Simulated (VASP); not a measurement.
# TiN (Fm-3m) in VASP: single point with PBE+D3(BJ)

Aim: the single point of TiN with PBE+D3(BJ).

All numbers are computed with VASP 6.6.1; they aren't measurements. Logs are shortened: lines on timing, memory, paths and dates and some standing lists are left out, and cuts for length are marked.

## Step 1: The cell of the first run

Symmetry: Fm-3m, No. 225, cubic system. The conventional cell has a = 4.206 Å, b = 4.206 Å, c = 4.206 Å, α = 90.00°, β = 90.00°, γ = 90.00°. Within 2.8 Å of Ti (site symmetry m-3m) lie 6 N at 2.10 Å. Within 2.8 Å of N (site symmetry m-3m) lie 6 Ti at 2.10 Å.

## Step 2: Single point, PBE+D3(BJ)

Input file INCAR:

```
PREC = Accurate
ENCUT = 600
EDIFF = 1E-6
ISMEAR = 0
SIGMA = 0.1
LREAL = F
LASPH = T
NELM = 120
ALGO = Normal
ISIF = 2
LWAVE = F
LCHARG = F
GGA = PE
IVDW = 12
NBANDS = 16
GGA_COMPAT = F
```

Input file KPOINTS:

```
Automatic mesh
0
Gamma
  18 18 18
```

Input file POSCAR:

```
TiN
1.0
    0.0000000000      2.1028115535      2.1028115535
    2.1028115535      0.0000000000      2.1028115535
    2.1028115535      2.1028115535      0.0000000000
Ti N
1 1
Direct
    0.0000000000      0.0000000000      0.0000000000
    0.5000000000      0.5000000000      0.5000000000
```

Potentials or basis: VASP PAW PBE potentials, release 64 (Ti_sv, N).

Launch:

```bash
$ cat potpaw_PBE.64/Ti_sv/POTCAR potpaw_PBE.64/N/POTCAR > POTCAR
$ mpirun -np 1 vasp_std > vasp.out
```

OUTCAR:

```text
PREC = Accurate
   ENCUT = 600
   EDIFF = 1E-6
   ISMEAR = 0
   LREAL = F
   LASPH = T
   NELM = 120
   ISIF = 2
   GGA = PE
   IVDW = 12
 IVDW          = 12

 ion  position               nearest neighbor table
   1  0.000  0.000  0.000-   2 2.10   2 2.10   2 2.10   2 2.10   2 2.10   2 2.10
   2  0.500  0.500  0.500-   1 2.10   1 2.10   1 2.10   1 2.10   1 2.10   1 2.10

  LATTYP: Found a face centered cubic cell.
 ALAT       =     4.2056231070

  Lattice vectors:

 A1 = (   0.0000000000,   2.1028115535,   2.1028115535)
 A2 = (   2.1028115535,   0.0000000000,   2.1028115535)
 A3 = (   2.1028115535,   2.1028115535,   0.0000000000)

Analysis of symmetry for initial positions (statically):
=====================================================================
 Subroutine PRICEL returns:
 Original cell was already a primitive cell.

 Routine SETGRP: Setting up the symmetry group for a
 face centered cubic supercell.

 Subroutine GETGRP returns: Found 48 space group operations
 (whereof 48 operations were pure point group operations)
 out of a pool of 48 trial point group operations.

The static configuration has the point symmetry O_h .

Analysis of symmetry for dynamics (positions and initial velocities):
=====================================================================
 Subroutine PRICEL returns:
 Original cell was already a primitive cell.

 Routine SETGRP: Setting up the symmetry group for a
 face centered cubic supercell.

 Subroutine GETGRP returns: Found 48 space group operations
 (whereof 48 operations were pure point group operations)
 out of a pool of 48 trial point group operations.

The dynamic configuration has the point symmetry O_h .

 Subroutine INISYM returns: Found 48 space group operations
 (whereof 48 operations are pure point group operations),
 and found     1 'primitive' translations

----------------------------------------------------------------------------------------

                                     Primitive cell

  volume of cell :      18.5965

  direct lattice vectors                    reciprocal lattice vectors
     0.000000000  2.102811554  2.102811554    -0.237776894  0.237776894  0.237776894
     2.102811554  0.000000000  2.102811554     0.237776894 -0.237776894  0.237776894
     2.102811554  2.102811554  0.000000000     0.237776894  0.237776894 -0.237776894

  length of vectors
     2.973824618  2.973824618  2.973824618     0.411841661  0.411841661  0.411841661

  position of ions in fractional coordinates (direct lattice)
     0.000000000  0.000000000  0.000000000
     0.500000000  0.500000000  0.500000000

  ion indices of the primitive-cell ions
   primitive index   ion index
                 1           1
                 2           2

----------------------------------------------------------------------------------------

 KPOINTS: Automatic mesh

Automatic generation of k-mesh.
 Grid dimensions read from file:
 generate k-points for:   18   18   18

 Generating k-lattice:

  Cartesian coordinates                     Fractional coordinates (reciprocal lattice)
    -0.013209827  0.013209827  0.013209827     0.055555556  0.000000000  0.000000000
     0.013209827 -0.013209827  0.013209827     0.000000000  0.055555556  0.000000000
     0.013209827  0.013209827 -0.013209827     0.000000000  0.000000000  0.055555556

  Length of vectors
     0.022880092  0.022880092  0.022880092

  Shift w.r.t. Gamma in fractional coordinates (k-lattice)
     0.000000000  0.000000000  0.000000000

 Subroutine IBZKPT returns following result:
 ===========================================

 Found    195 irreducible k-points:

 Following reciprocal coordinates:
            Coordinates               Weight
  0.000000  0.000000  0.000000      1.000000
  0.055556  0.000000  0.000000      8.000000
  0.111111  0.000000  0.000000      8.000000
  0.166667  0.000000  0.000000      8.000000
  0.222222  0.000000  0.000000      8.000000
  0.277778  0.000000  0.000000      8.000000
[... 16 lines left out ...]
 -0.277778  0.055556  0.000000     24.000000
 -0.222222  0.055556  0.000000     24.000000
 [... further k-points ...]
   k-points           NKPTS =    195   k-points in BZ     NKDIM =    195   number of bands    NBANDS=     16
   number of dos      NEDOS =    301   number of ions     NIONS =      2
   total plane-waves  NPLWV =  13824
   dimension x,y,z NGX =    24 NGY =   24 NGZ =   24
   dimension x,y,z NGXF=    48 NGYF=   48 NGZF=   48
   ions per type =               1   1
   NGX,Y,Z   is equivalent  to a cutoff of  13.42, 13.42, 13.42 a.u.
   NGXF,Y,Z  is equivalent  to a cutoff of  26.83, 26.83, 26.83 a.u.
 SYSTEM =  unknown system
   PREC   = accura    normal or accurate (medium, high low for compatibility)
   ISTART =      0    job   : 0-new  1-cont  2-samecut
   ICHARG =      2    charge: 1-file 2-atom 10-const
   ISPIN  =      1    spin polarized calculation?
   LNONCOLLINEAR =      F non collinear calculations
   LSORBIT =      F    spin-orbit coupling
   LASPH  =      T    aspherical Exc in radial PAW
   ENCUT  =  600.0 eV  44.10 Ry    6.64 a.u.   5.94  5.94  5.94*2*pi/ulx,y,z
   NELM   =    120;   NELMIN=  2; NELMDL= -5     # of ELM steps
   EDIFF  = 0.1E-05   stopping-criterion for ELM
   LREAL  =      F    real-space projection
   EDIFFG = 0.1E-04   stopping-criterion for IOM
   NSW    =      0    number of steps for IOM
   IBRION =     -1    ionic relax: 0-MD 1-quasi-New 2-CG
   NFREE  =      0    steps in history (QN), initial steepest desc. (CG)
   ISIF   =      2    stress and relaxation
   ISYM   =      2    0-nonsym 1-usesym 2-fastsym
   POTIM  = 0.5000    time-step for ionic-motion
   TEBEG  =    0.0;   TEEND  =   0.0 temperature during run
   PSTRESS=    0.0 pullay stress
   NELECT =      17.0000    total number of electrons
   NUPDOWN=      -1.0000    fix difference up-down
   EMIN   =  10.00;   EMAX   =-10.00  energy-range for DOS
   EFERMI =   0.00;   METHOD = LEGACY
   ISMEAR =     0;   SIGMA  =   0.10  broadening in eV -4-tet -1-fermi 0-gaus
   EFERMI_NEDOS =   21; number of points for ismear=-14 and -15
   IALGO  =     38    algorithm
   IMIX   =      4    mixing-type and parameters
     AMIX     =   0.40;   BMIX     =  1.00
     AMIX_MAG =   1.60;   BMIX_MAG =  1.00
  volume/ion in A,a.u.               =       9.30        62.75
  Fermi-wavevector in a.u.,A,eV,Ry     =   1.588842  3.002477 34.346816  2.524420
  Thomas-Fermi vector in A             =   2.687784
   LORBIT       =      0    0 simple, 1 ext, 2 COOP (PROOUT), +10 PAW based schemes
   GGA     = PE    functional components
   LHFCALC =     F    Hartree Fock is set to
   AEXX    =    0.0000 exact exchange contribution
   IVDW    =    12    specifies the selected vdW correction
   LEPSILON=     F    determine dielectric tensor
   LRPA    =     F    only Hartree local field effects (RPA)
 non-spin polarized calculation
 Gauss-broadening in eV      SIGMA  =   0.10
  energy-cutoff  :      600.00
  volume of cell :       18.60
 maximum number of plane-waves:       636
   NGX = 11   NGY = 11   NGZ = 11

 number of electron      16.9999998 magnetization

 Free energy of the ion-electron system (eV)
  ---------------------------------------------------
  ext. energy  EPLUGINS =         0.00000000
  ---------------------------------------------------
  free energy    TOTEN  =       -19.62311928 eV

  energy without entropy =      -19.61903366  energy(sigma->0) =      -19.62107647

 E-fermi :  11.8032     XC(G=0): -13.1623

 val. band max:       11.7699742349   @ k =  -0.1667   0.1111   0.0000
 cond. band min:      11.8093147057   @ k =   0.1111   0.0556   0.0000
 fundamental gap:      0.0393404708
 Fermi energy:        11.8031739036

 k-point     1 :       0.0000    0.0000    0.0000
  band No.  band energies     occupation
      1     -46.0325      2.00000
      2     -21.9930      2.00000
      3     -21.9930      2.00000
      4     -21.9930      2.00000
      5      -5.4616      2.00000
      6       9.7212      2.00000
[... 8 lines left out ...]
     15      25.0525      0.00000
     16      31.8959      0.00000

 k-point     2 :       0.0556    0.0000    0.0000
  band No.  band energies     occupation
      1     -46.0292      2.00000
      2     -22.0155      2.00000
      3     -21.9948      2.00000
      4     -21.9948      2.00000
      5      -5.3985      2.00000
      6       9.3483      2.00000
[... 8 lines left out ...]
     15      25.1103      0.00000
     16      31.8069      0.00000

 k-point     3 :       0.1111    0.0000    0.0000
  band No.  band energies     occupation
      1     -46.0199      2.00000
      2     -22.0800      2.00000
      3     -22.0001      2.00000
      4     -22.0001      2.00000
      5      -5.2141      2.00000
      6       8.5505      2.00000
[... 8 lines left out ...]
     15      25.2107      0.00000
     16      31.5286      0.00000

 k-point     4 :       0.1667    0.0000    0.0000
  band No.  band energies     occupation
      1     -46.0056      2.00000
      2     -22.1773      2.00000
      3     -22.0082      2.00000
      4     -22.0082      2.00000
      5      -4.9228      2.00000
      6       7.6063      2.00000
[... 8 lines left out ...]
     15      25.1934      0.00000
     16      30.9689      0.00000

 k-point     5 :       0.2222    0.0000    0.0000
  band No.  band energies     occupation
      1     -45.9879      2.00000
      2     -22.2947      2.00000
      3     -22.0180      2.00000
      4     -22.0180      2.00000
      5      -4.5477      2.00000
      6       6.6308      2.00000
[... 8 lines left out ...]
     15      25.0128      0.00000
     16      30.1329      0.00000

 k-point     6 :       0.2778    0.0000    0.0000
  band No.  band energies     occupation
      1     -45.9691      2.00000
      2     -22.4173      2.00000
      3     -22.0285      2.00000
      4     -22.0285      2.00000
      5      -4.1195      2.00000
      6       5.6950      2.00000
[... 8 lines left out ...]
     15      24.8769      0.00000
     16      29.1443      0.00000

 k-point     7 :       0.3333    0.0000    0.0000
  band No.  band energies     occupation
      1     -45.9513      2.00000
      2     -22.5304      2.00000
      3     -22.0383      2.00000
      4     -22.0383      2.00000
      5      -3.6799      2.00000
      6       4.8566      2.00000
[... 8 lines left out ...]
     15      25.0174      0.00000
     16      28.1653      0.00000

 k-point     8 :       0.3889    0.0000    0.0000
  band No.  band energies     occupation
      1     -45.9368      2.00000
      2     -22.6212      2.00000
      3     -22.0462      2.00000
      4     -22.0462      2.00000
      5      -3.2830      2.00000
      6       4.1753      2.00000
[... 8 lines left out ...]
     15      25.3877      0.00000
     16      27.3371      0.00000

 k-point     9 :       0.4444    0.0000    0.0000
  band No.  band energies     occupation
      1     -45.9273      2.00000
      2     -22.6798      2.00000
      3     -22.0514      2.00000
      4     -22.0514      2.00000
      5      -2.9975      2.00000
      6       3.7198      2.00000
[... 8 lines left out ...]
     15      25.7514      0.00000
     16      26.7781      0.00000
[... 172 lines left out ...]
 k-point    19 :       0.5000    0.0556    0.0000
  band No.  band energies     occupation
      1     -45.9229      2.00000
      2     -22.6895      2.00000
      3     -22.0657      2.00000
      4     -22.0582      2.00000
      5      -2.9313      2.00000
      6       3.6477      2.00000
[... 8 lines left out ...]
     15      25.7861      0.00000
     16      26.5521      0.00000

 k-point    20 :      -0.4444    0.0556    0.0000
  band No.  band energies     occupation
      1     -45.9240      2.00000
      2     -22.6828      2.00000
      3     -22.0694      2.00000
      4     -22.0533      2.00000
      5      -2.9638      2.00000
      6       3.6971      2.00000
[... 8 lines left out ...]
     15      25.7271      0.00000
     16      26.5722      0.00000

 k-point    21 :      -0.3889    0.0556    0.0000
  band No.  band energies     occupation
      1     -45.9314      2.00000
      2     -22.6376      2.00000
      3     -22.0690      2.00000
      4     -22.0452      2.00000
      5      -3.1841      2.00000
      6       4.0402      2.00000
[... 8 lines left out ...]
     15      25.4400      0.00000
     16      26.9209      0.00000

 k-point    22 :      -0.3333    0.0556    0.0000
  band No.  band energies     occupation
      1     -45.9443      2.00000
      2     -22.5587      2.00000
      3     -22.0644      2.00000
      4     -22.0349      2.00000
      5      -3.5365      2.00000
      6       4.6215      2.00000
[... 8 lines left out ...]
     15      25.0754      0.00000
     16      27.5386      0.00000

 k-point    23 :      -0.2778    0.0556    0.0000
  band No.  band energies     occupation
      1     -45.9610      2.00000
      2     -22.4546      2.00000
      3     -22.0562      2.00000
      4     -22.0235      2.00000
      5      -3.9535      2.00000
      6       5.3724      2.00000
[... 8 lines left out ...]
     15      24.8697      0.00000
     16      28.3248      0.00000

 k-point    24 :      -0.2222    0.0556    0.0000
  band No.  band energies     occupation
      1     -45.9795      2.00000
      2     -22.3371      2.00000
      3     -22.0453      2.00000
      4     -22.0125      2.00000
      5      -4.3776      2.00000
      6       6.2291      2.00000
[... 8 lines left out ...]
     15      24.9530      0.00000
     16      29.1692      0.00000

 [... further k-points ...]

------------------------ aborting loop because EDIFF is reached ----------------------------------------

 Edisp (eV)   -0.96145

 E8    (eV) :    -0.4060

  FORCE on cell =-STRESS in cart. coord.  units (eV):
  Direction    XX          YY          ZZ          XY          YZ          ZX
  --------------------------------------------------------------------------------------
  -------------------------------------------------------------------------------------
  Total       0.04032     0.04032     0.04032     0.00000     0.00000    -0.00000
  in kB       3.47372     3.47372     3.47372     0.00000     0.00000    -0.00000
  external pressure =        3.47 kB  Pullay stress =        0.00 kB

 VOLUME and BASIS-vectors are now :
 -----------------------------------------------------------------------------
  energy-cutoff  :      600.00
  volume of cell :       18.60
      direct lattice vectors                 reciprocal lattice vectors
     0.000000000  2.102811554  2.102811554    -0.237776894  0.237776894  0.237776894
     2.102811554  0.000000000  2.102811554     0.237776894 -0.237776894  0.237776894
     2.102811554  2.102811554  0.000000000     0.237776894  0.237776894 -0.237776894

 POSITION                                       TOTAL-FORCE (eV/Angst)
 -----------------------------------------------------------------------------------
      0.00000      0.00000      0.00000         0.000000     -0.000000     -0.000000
      2.10281      2.10281      2.10281        -0.000000      0.000000      0.000000
 -----------------------------------------------------------------------------------
    total drift:                                0.000000     -0.000000     -0.000000

  FREE ENERGIE OF THE ION-ELECTRON SYSTEM (eV)
  ---------------------------------------------------
  free  energy   TOTEN  =       -20.5845691758 eV

  energy  without entropy=      -20.5804835530  energy(sigma->0) =      -20.58252636
```

It took 1.8 min on 1 thread of Intel Xeon 8481C, shared host; peak memory 0.21 GiB.

Results:

| Quantity | Value |
| --- | --- |
| Free energy | -20.5846 eV |
| Pressure | 0.3 GPa |
| Band gap on the k mesh | zero (an odd number of electrons rules out a gap without spin polarisation) |
| Dispersion energy per atom | -0.481 eV |

Levels at points of the mesh, in eV from the Fermi level:
```
           k point  band 6  band 7  band 8  band 9  band 10  band 11  band 12  band 13
(0.00, 0.00, 0.00)   -2.08   -2.08   -2.08   -0.64    -0.64    -0.64     0.60     0.60
(0.50, 0.00, 0.00)   -8.25   -5.62   -5.62    1.75     1.75     2.45     5.93     5.93
(0.50, 0.50, 0.00)   -5.90   -3.27   -3.27   -3.18     1.70     2.48     2.48     3.79
```

Caveat: an odd number of electrons without spin polarisation forces a metal; a magnetic or distorted state may lie lower.

The gap in the log of VASP goes by the Fermi energy; the results here count the filled bands.